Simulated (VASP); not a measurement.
Crystal: Zr3CN3.

```
Zr C N
1.0
     4.62656    0.00000    0.00000
     0.00000    4.62656    0.00000
     0.00000    0.00000    4.62656
Zr C N
3 1 3
Cartesian
  2.3133 0.0000 0.0000
  0.0000 2.3133 0.0000
  0.0000 0.0000 2.3133
  0.0000 0.0000 0.0000
  0.0000 2.3133 2.3133
  2.3133 0.0000 2.3133
  2.3133 2.3133 0.0000
```

The cell was generated, and may not be a known phase.

* Program: VASP 6.6.1
* Task: relaxation of cell and atoms
* Functional: PBE
* Potentials or basis: VASP PAW PBE potentials, release 64 (Zr_sv, C, N)
* Cutoff: 600 eV
* k mesh: 4 × 4 × 4
* Occupations: gaussian, width 0.1 eV
* Spin: no spin polarisation

At the start: pressure -9.3 GPa; volume 14.15 Å³/atom.

Q: How do energy, volume and symmetry change on relaxing?

A: Over 3 steps the energy falls by 20.9 meV/atom and the volume is 13.47 Å³/atom (-4.8 %); space group Pm-3m (No. 221, to 0.1 Å) before and after.

The path:
| step | energy change (eV) | largest force (eV/Å) | pressure (GPa) | volume (Å³) |
| --- | --- | --- | --- | --- |
| 1 | 0.0000 | 0.0000 | -9.34 | 99.03 |
| 2 | 0.1877 | 0.0000 | 17.37 | 87.68 |
| 3 | -0.1461 | 0.0000 | -0.20 | 94.32 |

Final structure:
```
Zr C N
1.0
     4.55193    0.00000    0.00000
     0.00000    4.55193    0.00000
     0.00000    0.00000    4.55193
Zr C N
3 1 3
Cartesian
  2.2760 0.0000 0.0000
  0.0000 2.2760 0.0000
  0.0000 0.0000 2.2760
  0.0000 0.0000 0.0000
  0.0000 2.2760 2.2760
  2.2760 0.0000 2.2760
  2.2760 2.2760 0.0000
```

Caveat: an odd number of electrons without spin polarisation forces a metal; a magnetic or distorted state may lie lower.

The PBE cell relaxation behind this (7 atoms in its input) took 3.6 min of wall time on one MPI rank of Intel Xeon (Emerald Rapids). Launch command: `mpirun -np 1 vasp_std > vasp.out`. The host was shared, so the time is rough.
